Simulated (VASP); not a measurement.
TmHOs, 3 atoms in the cell. It takes space group P4/mmm (No. 123, tetragonal). The conventional cell has a = 3.352 Å, b = 3.352 Å, c = 3.659 Å, α = 90.00°, β = 90.00°, γ = 90.00°. Within 3.1 Å of Tm (site symmetry 4/mmm) lie 4 H at 2.37 Å and 8 Os at 2.99 Å. Within 2.4 Å of H (site symmetry 4/mmm) lie 2 Os at 1.83 Å and 4 Tm at 2.37 Å. Os (site symmetry 4/mmm) has 2 H at 1.83 Å within 2.4 Å. The cell was generated, and may not be a known phase.

```yaml
Program: VASP 6.6.1
Task: single point
Functional: PBE
Potentials_or_basis: VASP PAW PBE potentials, release 64 (Tm, H, Os)
Cutoff: 520 eV
k_mesh: 6 × 6 × 6
Occupations: gaussian, width 0.1 eV
Spin: collinear spin
Starting_moments: "[0.0, 0.0, 1.0] μB"
Dipole_correction: no
Further_INCAR_settings: ALGO = Normal; EDIFF = 1e-06; NBANDS = 27
```

Potentials or basis: VASP PAW PBE potentials, release 64 (Tm, H, Os).

Run with:

```bash
$ cat potpaw_PBE.64/Tm/POTCAR potpaw_PBE.64/H/POTCAR potpaw_PBE.64/Os/POTCAR > POTCAR
$ mpirun -np 1 vasp_std > vasp.out
```

Hardware: 1 thread of Intel(R) Xeon(R) 6975P-C (Granite Rapids) (shared host).

Task: Estimate the wall time of this run.

Result: Run time: 3.1 min on 1 thread of Intel(R) Xeon(R) 6975P-C (Granite Rapids), on a shared host, peak memory 0.27 GiB. Counts: scf iterations 49, k points 40.
